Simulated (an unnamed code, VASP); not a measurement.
## Two plane-wave programs on Mn

```xyz
2
Lattice="2.4814 0.0000 0.0000 -1.2407 2.1490 0.0000 0.0000 0.0000 4.0135" Properties=species:S:1:pos:R:3 pbc="T T T"
Mn    0.0000    1.4327    3.0101
Mn    1.2407    0.7163    1.0034
```

Alike in both runs: functional PBE; k mesh 20 × 20 × 10; occupations gaussian, width 0.05 eV; collinear spin.

The unnamed code relaxed the structure, and its values are those at the end. VASP's run is a single point on that final structure, the one shown.

|  | VASP | unnamed code |
| --- | --- | --- |
| version | VASP 6.6.1 | unnamed code |
| potentials or method | VASP PAW PBE potentials, release 64 (Mn_pv) | scalar-relativistic, plane waves, PAW |
| plane-wave cutoff (eV) | 520 | 420 |
| valence electrons in the cell | 26 | 30 |

The unnamed code gave:

- gap on the k mesh at the Fermi level (eV): none
- pressure (GPa): 0.0
- net moment per atom (μB): 0.00

Task: What did VASP give for the same quantities?

Result: gap on the k mesh at the Fermi level (eV): none; pressure (GPa): -0.1; net moment per atom (μB): 0.00.

A gap of «none» marks a metal or a gap that the smearing closes. With one functional, cell and mesh, what is left measures potentials, basis and numerics. VASP's potentials hold 26 valence electrons a cell and the unnamed code's 30, so a difference there can come from the potentials and not from the codes. The unnamed code's warnings: seeded moment not kept.
